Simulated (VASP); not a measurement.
# WS2 in VASP: single point with PBE+D3(BJ)

Aim: the single point of WS2 with PBE+D3(BJ).

Everything below comes from runs of VASP 6.6.1. Logs are shortened: lines on timing, memory, paths and dates and some standing lists are left out, and cuts for length are marked.

## (1) The cell of the first run

The cell holds a slab with vacuum, 6 atoms: a = 3.160 Å, b = 3.160 Å, c = 23.804 Å, α = 90.00°, β = 90.00°, γ = 120.00°.

## (2) Single point, PBE+D3(BJ)

File INCAR:

```
SYSTEM = WS2
PREC = Accurate ; ENCUT = 400
EDIFF = 1E-6 ; ISMEAR = 0
SIGMA = 0.05 ; LREAL = .False.
LASPH = .True. ; NELM = 120
ALGO = Normal ; ISIF = 2
LWAVE = .False. ; LCHARG = .False.
LDIPOL = .True. ; IDIPOL = 3
DIPOL = 0.5 0.5 0.390 ; GGA = PE
IVDW = 12 ; ISYM = 0
NBANDS = 35 ; GGA_COMPAT = .False.
NELMDL = -8
```

File KPOINTS:

```
Automatic mesh
0
Gamma
  9 9 1
  0 0 0
```

File POSCAR:

```
WS2
1.0
    3.1595456682      0.0000000000      0.0000000000
   -1.5797728341      2.7362468131      0.0000000000
    0.0000000000      0.0000000000     23.8042574330
S W
4 2
Direct
    0.3333333333      0.6666666667      0.1890418137
    0.3333333333      0.6666666667      0.3214605092
    0.3333333333      1.0000000000      0.4575706151
    0.3333333333      1.0000000000      0.5899893106
    0.6666666667      0.3333333333      0.2552511584
    0.0000000000      1.3333333333      0.5237799598
```

Potentials or basis: VASP PAW PBE potentials, release 64 (S, W_sv).

Command:

```sh
$ cat potpaw_PBE.64/S/POTCAR potpaw_PBE.64/W_sv/POTCAR > POTCAR
$ mpirun -np 1 vasp_std > vasp.out
```

OUTCAR:

```text
SYSTEM = WS2
   PREC = Accurate
   ENCUT = 400
   EDIFF = 1E-6
   ISMEAR = 0
   LREAL = .False.
   LASPH = .True.
   NELM = 120
   ISIF = 2
   GGA = PE
   IVDW = 12
   ISYM = 0
   NELMDL = -8
 IVDW          = 12

 ion  position               nearest neighbor table
   1  0.333  0.667  0.189-   5 2.41   5 2.41   5 2.41
   2  0.333  0.667  0.321-   5 2.41   5 2.41   5 2.41
   3  0.333  0.000  0.458-   6 2.41   6 2.41   6 2.41
   4  0.333  0.000  0.590-   6 2.41   6 2.41   6 2.41
   5  0.667  0.333  0.255-   1 2.41   1 2.41   1 2.41   2 2.41   2 2.41   2 2.41
   6  0.000  0.333  0.524-   3 2.41   3 2.41   3 2.41   4 2.41   4 2.41   4 2.41

IMPORTANT INFORMATION: All symmetrisations will be switched off!
NOSYMM: (Re-)initialisation of all symmetry stuff for point group C_1.

----------------------------------------------------------------------------------------

                                     Primitive cell

  volume of cell :     205.7949

  direct lattice vectors                    reciprocal lattice vectors
     3.159545668  0.000000000  0.000000000     0.316501201  0.182732054  0.000000000
    -1.579772834  2.736246813  0.000000000     0.000000000  0.365464108  0.000000000
     0.000000000  0.000000000 23.804257433     0.000000000  0.000000000  0.042009292

  length of vectors
     3.159545668  3.159545668 23.804257433     0.365464108  0.365464108  0.042009292

  position of ions in fractional coordinates (direct lattice)
     0.333333333  0.666666667  0.189041814
     0.333333333  0.666666667  0.321460509
     0.333333333  0.000000000  0.457570615
     0.333333333  0.000000000  0.589989311
     0.666666667  0.333333333  0.255251158
     1.000000000  0.333333333  0.523779960

  ion indices of the primitive-cell ions
   primitive index   ion index
                 1           1
                 2           2
                 3           3
                 4           4
                 5           5
                 6           6

----------------------------------------------------------------------------------------

 KPOINTS: Automatic mesh

Automatic generation of k-mesh.
 Grid dimensions read from file:
 generate k-points for:    9    9    1

 Generating k-lattice:
[... 67 lines left out ...]
   NFREE  =      0    steps in history (QN), initial steepest desc. (CG)
   ISIF   =      2    stress and relaxation
   ISYM   =      0    0-nonsym 1-usesym 2-fastsym
   POTIM  = 0.5000    time-step for ionic-motion
   TEBEG  =    0.0;   TEEND  =   0.0 temperature during run
   PSTRESS=    0.0 pullay stress
   NELECT =      52.0000    total number of electrons
   NUPDOWN=      -1.0000    fix difference up-down
   EMIN   =  10.00;   EMAX   =-10.00  energy-range for DOS
   EFERMI =   0.00;   METHOD = LEGACY
   ISMEAR =     0;   SIGMA  =   0.05  broadening in eV -4-tet -1-fermi 0-gaus
   EFERMI_NEDOS =   21; number of points for ismear=-14 and -15
   IALGO  =     38    algorithm
   IMIX   =      4    mixing-type and parameters
     AMIX     =   0.40;   BMIX     =  1.00
     AMIX_MAG =   1.60;   BMIX_MAG =  1.00
  volume/ion in A,a.u.               =      34.30       231.46
  Fermi-wavevector in a.u.,A,eV,Ry     =   1.034978  1.955825 14.574280  1.071179
  Thomas-Fermi vector in A             =   2.169299
   LORBIT       =      0    0 simple, 1 ext, 2 COOP (PROOUT), +10 PAW based schemes
   GGA     = PE    functional components
   LHFCALC =     F    Hartree Fock is set to
   AEXX    =    0.0000 exact exchange contribution
   IVDW    =    12    specifies the selected vdW correction
   LEPSILON=     F    determine dielectric tensor
   LRPA    =     F    only Hartree local field effects (RPA)
 non-spin polarized calculation
 Gauss-broadening in eV      SIGMA  =   0.05
  energy-cutoff  :      400.00
  volume of cell :      205.79
 maximum number of plane-waves:      3765
 NGX is ok and might be reduce to    24

 dipolmoment           0.000000      0.000000     -0.000009 electrons x Angstroem

 number of electron      51.9999996 magnetization

 dipolmoment           0.000000      0.000000      0.000004 electrons x Angstroem

 Free energy of the ion-electron system (eV)
  ---------------------------------------------------
  ext. energy  EPLUGINS =         0.00000000
  ---------------------------------------------------
  free energy    TOTEN  =       -47.27881901 eV

  energy without entropy =      -47.27881901  energy(sigma->0) =      -47.27881901

 E-fermi :   1.4164     XC(G=0):  -6.1361

 val. band max:        1.0871166451   @ k =   0.0000   0.0000   0.0000
 cond. band min:       2.7103867393   @ k =   0.3333  -0.1111   0.0000
 fundamental gap:      1.6232700942
 Fermi energy:         1.4164196627

 k-point     1 :       0.0000    0.0000    0.0000
  band No.  band energies     occupation
      1     -73.1915      2.00000
      2     -73.1915      2.00000
      3     -37.4437      2.00000
      4     -37.4437      2.00000
      5     -37.2679      2.00000
      6     -37.2679      2.00000
[... 901 lines left out ...]
     34       5.6051      0.00000
     35       7.0550      0.00000

 [... further k-points ...]

------------------------ aborting loop because EDIFF is reached ----------------------------------------

 vacuum level on the upper side and lower side of the slab       (xc-potential included)        -0.169        -0.171

 Edisp (eV)   -2.15152

 E8    (eV) :    -0.9340

  FORCE on cell =-STRESS in cart. coord.  units (eV):
  Direction    XX          YY          ZZ          XY          YZ          ZX
  --------------------------------------------------------------------------------------
  -------------------------------------------------------------------------------------
  Total      -0.21316    -0.21670    -0.26406    -0.05235     0.23060    -0.08833
  in kB      -1.65952    -1.68707    -2.05576    -0.40754     1.79533    -0.68769
  external pressure =       -1.80 kB  Pullay stress =        0.00 kB

 VOLUME and BASIS-vectors are now :
 -----------------------------------------------------------------------------
  energy-cutoff  :      400.00
  volume of cell :      205.79
      direct lattice vectors                 reciprocal lattice vectors
     3.159545668  0.000000000  0.000000000     0.316501201  0.182732054  0.000000000
    -1.579772834  2.736246813  0.000000000     0.000000000  0.365464108  0.000000000
     0.000000000  0.000000000 23.804257433     0.000000000  0.000000000  0.042009292

 POSITION                                       TOTAL-FORCE (eV/Angst)
 -----------------------------------------------------------------------------------
     -0.00000      1.82416      4.50000         0.001583      0.002259      0.003647
     -0.00000      1.82416      7.65213         0.019308     -0.041063     -0.034416
      1.05318      0.00000     10.89213        -0.019308      0.041063      0.034424
      1.05318      0.00000     14.04426        -0.001583     -0.002259     -0.003678
      1.57977      0.91208      6.07606         0.001748     -0.018627      0.041334
     -0.52659      0.91208     12.46819        -0.001749      0.018627     -0.041311
 -----------------------------------------------------------------------------------
    total drift:                               -0.000000      0.000000     -0.000463

  FREE ENERGIE OF THE ION-ELECTRON SYSTEM (eV)
  ---------------------------------------------------
  free  energy   TOTEN  =       -49.4303422349 eV

  energy  without entropy=      -49.4303422349  energy(sigma->0) =      -49.43034223

 vacuum level on the upper side and lower side of the slab         6.350         6.349
```

OSZICAR:

```text
N       E                     dE             d eps       ncg     rms          rms(c)
DAV:   1     0.426051785040E+03    0.42605E+03   -0.25220E+04  3422   0.109E+03
DAV:   2    -0.202853295144E+02   -0.44634E+03   -0.43387E+03  3565   0.316E+02
DAV:   3    -0.491103028752E+02   -0.28825E+02   -0.28452E+02  3630   0.793E+01
[... 19 lines left out ...]
DAV:  23    -0.472787983553E+02   -0.19063E-04   -0.61344E-07  2312   0.250E-03    0.528E-03
DAV:  24    -0.472788081970E+02   -0.98417E-05   -0.26468E-07  2227   0.157E-03    0.367E-03
DAV:  25    -0.472788165648E+02   -0.83679E-05   -0.50172E-07  2365   0.167E-03    0.109E-03
DAV:  26    -0.472788182992E+02   -0.17344E-05   -0.66082E-08  1981   0.885E-04    0.196E-04
DAV:  27    -0.472788190105E+02   -0.71131E-06   -0.31781E-08  1703   0.440E-04
   1 F= -.49430342E+02 E0= -.49430342E+02  d E =-.505673E-22
```

stdout:

```text
POSCAR found type information on POSCAR S W
 POSCAR found :  2 types and       6 ions
 scaLAPACK will be used
 LDA part: xc-table for (Slater+PW92), standard interpolation
 POSCAR, INCAR and KPOINTS ok, starting setup
 FFT: planning ... GRIDC
 FFT: planning ... GRID_SOFT
 FFT: planning ... GRID
 WAVECAR not read
 entering main loop
```

Wall time 8.8 min (1 thread of Intel Xeon 8259CL, shared host); peak memory 0.38 GiB.

Results:

```yaml
Free_energy: -49.4303 eV
Largest_force: 0.057 eV/Å
Band_gap_on_the_k_mesh: 1.62 eV (least direct gap 1.90 eV)
Dispersion_energy_per_atom: -0.359 eV
```

Forces in eV/Å, atoms in the order of the input:
```
S    0.002  0.002  0.004
S    0.019 -0.041 -0.034
S   -0.019  0.041  0.034
S   -0.002 -0.002 -0.004
W    0.002 -0.019  0.041
W   -0.002  0.019 -0.041
```

Caveat: spin-orbit coupling is left out, which moves the levels of the heavy elements.
